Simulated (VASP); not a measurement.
PbS, 2 atoms in the cell. Symmetry: F-43m, No. 216, cubic system. The conventional cell has a = 6.602 Å, b = 6.602 Å, c = 6.602 Å, α = 90.00°, β = 90.00°, γ = 90.00°. Within 3.8 Å of Pb (site symmetry -43m) lie 4 S at 2.86 Å. Within 3.8 Å of S (site symmetry -43m) lie 4 Pb at 2.86 Å. 

```yaml
Program: VASP 6.6.1
Task: single point
Functional: PBE
Potentials_or_basis: VASP PAW PBE potentials, release 64 (Pb_d, S)
Cutoff: 500 eV
k_mesh: 8 × 8 × 8
Occupations: gaussian, width 0.01 eV
Spin: no spin polarisation
Dipole_correction: no
Further_INCAR_settings: ALGO = Normal; EDIFF = 1e-06; NBANDS = 17
```

Potentials or basis: VASP PAW PBE potentials, release 64 (Pb_d, S).

Command:

```bash
$ cat potpaw_PBE.64/Pb_d/POTCAR potpaw_PBE.64/S/POTCAR > POTCAR
$ mpirun -np 1 vasp_std > vasp.out
```

Hardware: 1 thread of Intel(R) Xeon(R) Platinum 8375C CPU @ 2.90GHz (Ice Lake), with other jobs on the host.

Q: Estimate the wall time of this run.

A: It took 27 s on 1 thread of Intel(R) Xeon(R) Platinum 8375C CPU @ 2.90GHz (Ice Lake), with other jobs on the host, peak memory 0.21 GiB. Counts: scf iterations 14, k points 29.
